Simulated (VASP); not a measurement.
# ZrS2 (P-3m1) in VASP: further runs, part 3 of 4

VASP 6.6.1. The steps go on from the part before.

### Step 5. Electric field gradients, PBE (equal xx and yy strain of +2 %)

Contents of INCAR:

```
SYSTEM = ZrS2
ALGO = Normal ; EDIFF = 1E-8
ENCUT = 400 ; GGA = PE
GGA_COMPAT = .False. ; ISIF = 2
ISMEAR = -1 ; LASPH = .True.
LCHARG = .False. ; LEFG = .True.
LREAL = .False. ; LWAVE = .False.
NBANDS = 19 ; NELM = 120
PREC = Accurate ; SIGMA = 0.01
```

Contents of KPOINTS:

```
k-points
0
Gamma
  10 10 5
  0 0 0
```

Contents of POSCAR:

```
ZrS2
1.0
    3.7025990214      0.0000000000      0.0000000000
   -1.8512995107      3.2065448125      0.0000000000
    0.0000000000      0.0000000000      5.8500000000
Zr S
1 2
Direct
    0.0000000000      0.0000000000      0.0000000000
    0.3333333333      0.6666666667      0.2492000000
    0.6666666667      0.3333333333      0.7508000000
```

Potentials or basis: VASP PAW PBE potentials, release 64 (Zr_sv, S).

Run with:

```bash
$ cat potpaw_PBE.64/Zr_sv/POTCAR potpaw_PBE.64/S/POTCAR > POTCAR
$ mpirun -np 1 vasp_std > vasp.out
```

OUTCAR:

```text
SYSTEM = ZrS2
   EDIFF = 1E-8
   ENCUT = 400
   GGA = PE
   ISIF = 2
   ISMEAR = -1
   LASPH = .True.
   LREAL = .False.
   NELM = 120
   PREC = Accurate

 ion  position               nearest neighbor table
   1  0.000  0.000  0.000-   2 2.59   3 2.59   2 2.59   3 2.59   3 2.59   2 2.59
   2  0.333  0.667  0.249-   1 2.59   1 2.59   1 2.59
   3  0.667  0.333  0.751-   1 2.59   1 2.59   1 2.59

  LATTYP: Found a hexagonal cell.
 ALAT       =     3.7025990214
 C/A-ratio  =     1.5799712489

  Lattice vectors:

 A1 = (   3.7025990214,   0.0000000000,   0.0000000000)
 A2 = (  -1.8512995107,   3.2065448125,   0.0000000000)
 A3 = (   0.0000000000,   0.0000000000,   5.8500000000)

Analysis of symmetry for initial positions (statically):
=====================================================================
 Subroutine PRICEL returns:
 Original cell was already a primitive cell.

 Routine SETGRP: Setting up the symmetry group for a
 hexagonal supercell.

 Subroutine GETGRP returns: Found 12 space group operations
 (whereof 12 operations were pure point group operations)
 out of a pool of 24 trial point group operations.

The static configuration has the point symmetry D_3d.

Analysis of symmetry for dynamics (positions and initial velocities):
=====================================================================
 Subroutine PRICEL returns:
 Original cell was already a primitive cell.

 Routine SETGRP: Setting up the symmetry group for a
 hexagonal supercell.

 Subroutine GETGRP returns: Found 12 space group operations
 (whereof 12 operations were pure point group operations)
 out of a pool of 24 trial point group operations.

The dynamic configuration has the point symmetry D_3d.

 Subroutine INISYM returns: Found 12 space group operations
 (whereof 12 operations are pure point group operations),
 and found     1 'primitive' translations

----------------------------------------------------------------------------------------

                                     Primitive cell

  volume of cell :      69.4544

  direct lattice vectors                    reciprocal lattice vectors
     3.702599021  0.000000000  0.000000000     0.270080555  0.155931081  0.000000000
    -1.851299511  3.206544812  0.000000000     0.000000000  0.311862163  0.000000000
     0.000000000  0.000000000  5.850000000     0.000000000  0.000000000  0.170940171

  length of vectors
     3.702599021  3.702599021  5.850000000     0.311862163  0.311862163  0.170940171

  position of ions in fractional coordinates (direct lattice)
     0.000000000  0.000000000  0.000000000
     0.333333333  0.666666667  0.249200000
     0.666666667  0.333333333  0.750800000

  ion indices of the primitive-cell ions
[... 79 lines left out ...]
   NSW    =      0    number of steps for IOM
   IBRION =     -1    ionic relax: 0-MD 1-quasi-New 2-CG
   NFREE  =      0    steps in history (QN), initial steepest desc. (CG)
   ISIF   =      2    stress and relaxation
   ISYM   =      2    0-nonsym 1-usesym 2-fastsym
   POTIM  = 0.5000    time-step for ionic-motion
   TEBEG  =    0.0;   TEEND  =   0.0 temperature during run
   PSTRESS=    0.0 pullay stress
   NELECT =      24.0000    total number of electrons
   NUPDOWN=      -1.0000    fix difference up-down
   EMIN   =  10.00;   EMAX   =-10.00  energy-range for DOS
   EFERMI =   0.00;   METHOD = LEGACY
   ISMEAR =    -1;   SIGMA  =   0.01  broadening in eV -4-tet -1-fermi 0-gaus
   EFERMI_NEDOS =   21; number of points for ismear=-14 and -15
   IALGO  =     38    algorithm
   IMIX   =      4    mixing-type and parameters
     AMIX     =   0.40;   BMIX     =  1.00
     AMIX_MAG =   1.60;   BMIX_MAG =  1.00
  volume/ion in A,a.u.               =      23.15       156.23
  Fermi-wavevector in a.u.,A,eV,Ry     =   1.148802  2.170922 17.956244  1.319747
  Thomas-Fermi vector in A             =   2.285475
   LORBIT       =      0    0 simple, 1 ext, 2 COOP (PROOUT), +10 PAW based schemes
   GGA     = PE    functional components
   LHFCALC =     F    Hartree Fock is set to
   AEXX    =    0.0000 exact exchange contribution
   IVDW    =     0    specifies the selected vdW correction
   LEPSILON=     F    determine dielectric tensor
   LRPA    =     F    only Hartree local field effects (RPA)
 non-spin polarized calculation
  energy-cutoff  :      400.00
  volume of cell :       69.45
 maximum number of plane-waves:      1283
   NGX = 13   NGY = 13   NGZ = 19

 number of electron      23.9999999 magnetization

 Free energy of the ion-electron system (eV)
  ---------------------------------------------------
  ext. energy  EPLUGINS =         0.00000000
  ---------------------------------------------------
  free energy    TOTEN  =       -21.39960040 eV

  energy without entropy =      -21.39960040  energy(sigma->0) =      -21.39960040

 E-fermi :   4.8252     XC(G=0):  -9.5173

 val. band max:        4.5715514723   @ k =   0.0000   0.0000   0.0000
 cond. band min:       5.4362937119   @ k =   0.5000   0.0000   0.4000
 fundamental gap:      0.8647422397
 Fermi energy:         4.8252081034

 k-point     1 :       0.0000    0.0000    0.0000
  band No.  band energies     occupation
      1     -44.6169      2.00000
      2     -22.6610      2.00000
      3     -22.5188      2.00000
      4     -22.5188      2.00000
      5      -8.1436      2.00000
      6      -6.6919      2.00000
[... 505 lines left out ...]
      6      -6.7346      2.00000
[... 11 lines left out ...]
     18      10.8357      0.00000
     19      12.1101      0.00000

 [... further k-points ...]

------------------------ aborting loop because EDIFF is reached ----------------------------------------

  FORCE on cell =-STRESS in cart. coord.  units (eV):
  Direction    XX          YY          ZZ          XY          YZ          ZX
  --------------------------------------------------------------------------------------
  -------------------------------------------------------------------------------------
  Total       -0.6510089     -0.6510089     -0.0097961      0.0000000     -0.0000000     -0.0000000
  in kB      -15.0175004    -15.0175004     -0.2259762      0.0000000     -0.0000000     -0.0000000
  external PRESSURE =     -10.0869923 kB  Pullay stress =       0.0000000 kB

 VOLUME and BASIS-vectors are now :
 -----------------------------------------------------------------------------
  energy-cutoff  :      400.00
  volume of cell :       69.45
      direct lattice vectors                 reciprocal lattice vectors
     3.702599021  0.000000000  0.000000000     0.270080555  0.155931081  0.000000000
    -1.851299511  3.206544812  0.000000000     0.000000000  0.311862163  0.000000000
     0.000000000  0.000000000  5.850000000     0.000000000  0.000000000  0.170940171

 POSITION                                       TOTAL-FORCE (eV/Angst)
 -----------------------------------------------------------------------------------
      0.00000      0.00000      0.00000         0.000000      0.000000      0.000000
     -0.00000      2.13770      1.45782        -0.000000     -0.000000     -0.271939
      1.85130      1.06885      4.39218        -0.000000     -0.000000      0.271939
 -----------------------------------------------------------------------------------
    total drift:                                0.000000      0.000000      0.000000

  FREE ENERGIE OF THE ION-ELECTRON SYSTEM (eV)
  ---------------------------------------------------
  free  energy   TOTEN  =       -21.3996004035 eV

  energy  without entropy=      -21.3996004035  energy(sigma->0) =      -21.39960040

 Electric field gradients (V/A^2)
---------------------------------------------------------------------
 ion       V_xx      V_yy      V_zz      V_xy      V_xz      V_yz
---------------------------------------------------------------------
   1       3.932     3.932    -7.864     0.000    -0.000     0.000
   2       0.464     0.465    -0.928     0.001    -0.000     0.000
   3       0.464     0.465    -0.928     0.001    -0.000     0.000
---------------------------------------------------------------------

 Electric field gradients after diagonalization (V/A^2)
 (convention: |V_zz| > |V_xx| > |V_yy|)
----------------------------------------------------------------------
 ion       V_xx      V_yy      V_zz     asymmetry (V_yy - V_xx)/ V_zz
----------------------------------------------------------------------
   1       3.932     3.932    -7.864       0.000
   2       0.465     0.463    -0.928       0.003
   3       0.465     0.463    -0.928       0.003
----------------------------------------------------------------------

           NMR quadrupolar parameters

 Cq : quadrupolar parameter    Cq=e*Q*V_zz/h
 eta: asymmetry parameters     (V_yy - V_xx)/ V_zz
 Q  : nuclear electric quadrupole moment in mb (millibarn)
----------------------------------------------------------------------
 ion       Cq(MHz)       eta       Q (mb)
----------------------------------------------------------------------
   1      -0.019       0.000       1.000
   2      -0.002       0.003       1.000
   3      -0.002       0.003       1.000
----------------------------------------------------------------------
```

stdout:

```text
POSCAR found type information on POSCAR ZrS
 POSCAR found :  2 types and       3 ions
 scaLAPACK will be used
 LDA part: xc-table for (Slater+PW92), standard interpolation
 POSCAR, INCAR and KPOINTS ok, starting setup
 FFT: planning ... GRIDC
 FFT: planning ... GRID_SOFT
 FFT: planning ... GRID
 WAVECAR not read
 entering main loop
ion   1

ion   2

ion   3
```

Wall time 41 s (1 thread of Intel Xeon Platinum 8259CL at 2.50GHz (Skylake/Cascade Lake), shared host); peak memory 0.18 GiB.

Results:

```yaml
Free_energy: -21.3996 eV
Pressure: -1.0 GPa
Largest_force: 0.272 eV/Å
Band_gap_on_the_k_mesh: 0.86 eV (least direct gap 1.45 eV)
Largest_electric_field_gradient_by_atom: Zr -7.9; S -0.9 V/Å²
```

Forces in eV/Å, atoms in the order of the input:
```
Zr   0.000  0.000  0.000
S    0.000  0.000 -0.272
S    0.000  0.000  0.272
```

Electric field gradients, principal values (V/Å²):
```csv
atom,least,middle,greatest (by size)
1 Zr,3.932,3.932,-7.864
2 S,0.463,0.465,-0.928
3 S,0.463,0.465,-0.928
```

Caveat: the cell differs from its parent crystal (equal xx and yy strain of +2 %); without QUAD_EFG the Cq values of the log hold for a quadrupole moment of 1 mb, not for the nuclei; this functional lacks dispersion, which binds layers or chains, so the pressure and a relaxed spacing across them are unreliable. A k mesh can miss the band edges.

[end of part 3 of 4]
